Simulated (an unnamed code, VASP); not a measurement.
**Two plane-wave programs on HBr**

Contents of INCAR:

```
SYSTEM = HBr
PREC = Accurate
ENCUT = 520
EDIFF = 1E-6
ISMEAR = 0
SIGMA = 0.02
LREAL = .False.
LASPH = .True.
NELM = 80
ALGO = Normal
ISIF = 2
LWAVE = .False.
LCHARG = .False.
GGA = PS
NBANDS = 16
```

Contents of KPOINTS:

```
Automatic mesh
0
Gamma
  6 6 8
  0 0 0
```

File POSCAR:

```
HBr
1.0
    5.3642241396      0.0000000000      0.0000000000
    0.0000000000      5.3642241396      0.0000000000
    0.0000000000      0.0000000000      3.3440171223
H Br
2 2
Direct
    0.0000000000      0.0000000000      0.0000000000
    0.5000000000      0.5000000000      0.5000000000
    0.0000000000      0.0000000000      0.5000000000
    0.5000000000      0.5000000000      0.0000000000
```

Input for the unnamed code:

```yaml
crystal:
  lattice:
    - [5.3642241396, 0.0, 0.0]
    - [0.0, 5.3642241396, 0.0]
    - [0.0, 0.0, 3.3440171223]
  atoms:
    - { symbol: H, position: [0.0, 0.0, 0.0] }
    - { symbol: H, position: [0.5, 0.5, 0.5] }
    - { symbol: Br, position: [0.0, 0.0, 0.5] }
    - { symbol: Br, position: [0.5, 0.5, 0.0] }
basis:
  ecutwfc: 420
kpoints:
  mp_grid: { grid: [6, 6, 8] }
  band_path: { path: [VBM, CBM], npoints: 2 }
hamiltonian:
  xc: pbesol
scf:
  occupations: { method: gaussian, width: 0.02 }
output:
  forces: true
  stress: true
  eigenvalues: true
checkpoint:
  read: start.run
  write: ck
  compress: false
  write_wavefunctions: false
  write_every: 100000
```

Alike in both runs: task single point; functional PBEsol; k mesh 6 × 6 × 8; occupations gaussian, width 0.02 eV; no spin polarisation.

|  | VASP | unnamed code |
| --- | --- | --- |
| version | VASP 6.6.1 | unnamed code |
| potentials or method | VASP PAW PBE potentials, release 64 (H, Br) | scalar-relativistic, plane waves, PAW |
| plane-wave cutoff (eV) | 520 | 420 |
| valence electrons in the cell | 16 | 16 |

|  | VASP | unnamed code | unnamed code less VASP |
| --- | --- | --- | --- |
| gap on the k mesh at the Fermi level (eV) | 1.35 | 1.36 | +0.002 |
| least direct gap on the mesh (eV) | 1.65 | 1.65 | +0.001 |
| pressure (GPa) | 0.0 | 0.0 | +0.01 |

VASP's potentials were made for PBE, not for PBEsol.

How long it took:

|  | unnamed code | VASP |
| --- | --- | --- |
| wall time | 4 s | not given |
| run on | 1 thread | 1 core |
| processor | Intel Xeon 6975P-C (Granite Rapids) | Intel Xeon 6975P-C (Granite Rapids) |
| launch command | `dft run input.yaml --threads 1 --pin off --max-ram 2560MiB --backend cpu --events-out ev --progress --plain --runs-dir out` | `mpirun -np 1 vasp_std > vasp.out` |

Each run was timed once on a shared host, so it is rough. A run may also have computed things that aren't shown. The unnamed code was a development build.
